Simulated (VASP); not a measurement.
Set up this calculation in VASP 6.6.1, as the native input.

```
Task                   : single point
Functional             : PBE
Potentials or basis    : VASP PAW PBE potentials, release 64 (Mg, O)
Cutoff                 : 600 eV
k mesh                 : 8 × 8 × 8
Occupations            : gaussian, width 0.01 eV
Spin                   : no spin polarisation
Dipole correction      : no
Further INCAR settings : ALGO = Normal; EDIFF = 1e-06; NBANDS = 11
```

The structure of MgO lies in POSCAR:

```
MgO
1.0
    0.0000000000      2.1479115736      2.1479115736
    2.1479115736      0.0000000000      2.1479115736
    2.1479115736      2.1479115736      0.0000000000
Mg O
1 1
Direct
    0.0000000000      0.0000000000      0.0000000000
    0.5000000000      0.5000000000      0.5000000000
```

These files were run (other wordings do the same):

INCAR

```
ALGO = Normal ; EDIFF = 1E-6
ENCUT = 600 ; GGA = PE
GGA_COMPAT = F ; ISIF = 2
ISMEAR = 0 ; LASPH = T
LCHARG = T ; LELF = T
LREAL = F ; LVHAR = T
LWAVE = F ; NBANDS = 11
NELM = 120 ; PREC = Accurate
SIGMA = 0.01
```

KPOINTS

```
k-points
0
Gamma
  8 8 8
```

Potentials or basis: VASP PAW PBE potentials, release 64 (Mg, O).

Run with:

```bash
$ cat potpaw_PBE.64/Mg/POTCAR potpaw_PBE.64/O/POTCAR > POTCAR
$ mpirun -np 1 vasp_std > vasp.out
```

Results of the run:

```yaml
Pressure: -5.2 GPa
Band_gap_on_the_k_mesh: 4.17 eV
```

Caveat: the cell stands under tension.

Run time: 4 s on 1 thread of Intel(R) Xeon(R) Platinum 8488C (Sapphire Rapids) (shared host), peak memory 0.14 GiB.
